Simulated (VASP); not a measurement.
## LiCl: single point with HSE06

LiCl:

```
CELL_PARAMETERS angstrom
0.00000 2.55603 2.55603
2.55603 0.00000 2.55603
2.55603 2.55603 0.00000
ATOMIC_POSITIONS crystal
Li 0.00000 0.00000 0.00000
Cl 0.50000 0.50000 0.50000
```

```
Program             : VASP 6.6.1
Task                : single point
Functional          : HSE06
Potentials or basis : VASP PAW PBE potentials, release 64 (Li_sv, Cl)
Cutoff              : 520 eV
k mesh              : 6 × 6 × 6
Occupations         : gaussian, width 0.01 eV
Spin                : no spin polarisation
```

```json
{
 "Band gap on the k mesh": "7.79 eV"
}
```

Levels at points of the mesh, in eV from the valence-band top:
```tsv
k point	band 3	band 4	band 5	band 6	band 7	band 8
(0.00, 0.00, 0.00)	0.00	0.00	0.00	7.79	13.47	13.47
(0.50, 0.00, 0.00)	-3.09	-0.29	-0.29	8.13	11.00	11.00
(0.50, 0.50, 0.00)	-3.16	-1.21	-1.21	9.32	9.61	14.23
```

Run time: 16 min on 1 thread of Intel(R) Xeon(R) Platinum 8259CL CPU @ 2.50GHz (Skylake/Cascade Lake), on a shared host, peak memory 0.26 GiB.

 A k mesh can miss the band edges.
